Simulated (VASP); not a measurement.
**TiB: single point with LDA**

TiB:

```
Ti B
1.0
     0.00000    2.10100    2.05898
     2.10100    0.00000    2.05898
     2.10100    2.10100    0.00000
Ti B
1 1
Direct
  0.75000 0.75000 0.75000
  0.00000 0.00000 0.00000
```

This cell differs from its parent crystal: zz strain of -2 %.

| Property | Result |
| --- | --- |
| Program | VASP 6.6.1 |
| Task | single point |
| Functional | LDA |
| Potentials or basis | VASP PAW LDA potentials, release 64 (Ti_sv, B) |
| Cutoff | 500 eV |
| k mesh | 13 × 13 × 13 |
| Occupations | fermi-dirac, width 0.05 eV |
| Spin | no spin polarisation |

```json
{
 "Pressure": "114.1 GPa",
 "Band gap on the k mesh": "zero (an odd number of electrons rules out a gap without spin polarisation)"
}
```

Stress tensor (GPa, compression positive):
```
115.73   0.00   0.00
  0.00 115.73   0.00
  0.00   0.00 110.96
```

Levels at points of the mesh, in eV from the Fermi level:
| k point | band 6 | band 7 | band 8 | band 9 | band 10 | band 11 |
| --- | --- | --- | --- | --- | --- | --- |
| (0.00, 0.00, 0.00) | -1.99 | -1.99 | -1.91 | 3.17 | 3.41 | 12.61 |

It took 24 s on 1 thread of Intel Xeon 8481C, with other jobs on the host, peak memory 0.17 GiB.

Caveat: the cell differs from its parent crystal (zz strain of -2 %); the cell stands under pressure; an odd number of electrons without spin polarisation forces a metal; a magnetic or distorted state may lie lower.
